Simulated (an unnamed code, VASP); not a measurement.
**Si3N4 in VASP and in the unnamed code**

```
Si N
1.0
     7.61700    0.00000    0.00000
    -3.80850    6.59652    0.00000
     0.00000    0.00000    2.91340
Si N
6 8
Direct
  0.17840 0.77490 0.25000
  0.40350 0.17840 0.75000
  0.22510 0.40350 0.25000
  0.82160 0.22510 0.75000
  0.59650 0.82160 0.25000
  0.77490 0.59650 0.75000
  0.33333 0.66667 0.25000
  0.66667 0.33333 0.75000
  0.33590 0.03280 0.25000
  0.30310 0.33590 0.75000
  0.96720 0.30310 0.25000
  0.66410 0.96720 0.75000
  0.69690 0.66410 0.25000
  0.03280 0.69690 0.75000
```

Alike in both runs: task electric field gradients; functional PBE; k mesh 4 × 4 × 9; occupations fermi-dirac, width 0.01 eV; no spin polarisation.

```csv
,VASP,unnamed code
version,VASP 6.6.1,unnamed code
potentials or method,"VASP PAW PBE potentials, release 64 (Si, N)","plane-wave PAW, scalar-relativistic"
plane-wave cutoff (eV),520,420
valence electrons in the cell,64,64
```

The unnamed code gave:

| Item | Value |
| --- | --- |
| gap on the k mesh at the Fermi level (eV) | 4.14 |
| pressure (GPa) | 4.4 |
| traceless stress, the component that is largest in VASP (GPa) | -0.69 |
| rms of the force components (eV/Å) | 0.520 |
| size of Vzz on the site where it differs most (V/Å²) | 48.8 |

**Question.** What did VASP give for the same quantities?

**Answer.** gap on the k mesh at the Fermi level (eV): 4.13; pressure (GPa): 4.1; traceless stress, the component that is largest in VASP (GPa): -0.75; rms of the force components (eV/Å): 0.523; size of Vzz on the site where it differs most (V/Å²): 46.0.

Atom by atom the forces differ by 0.004 eV/Å (rms over components).

Cost of the runs:

- unnamed code: 7.9 s of wall time on 4 threads of an Arm Neoverse N1, started by `dft run input.yaml --threads 4 --pin off --max-ram 8192MiB --backend cpu --events-out ev --progress --plain --runs-dir out`.

Each run was timed once on a host shared with other jobs, which can slow it. A time includes anything else that the run computed. The unnamed code was a development build. These times show the scale of the cost.
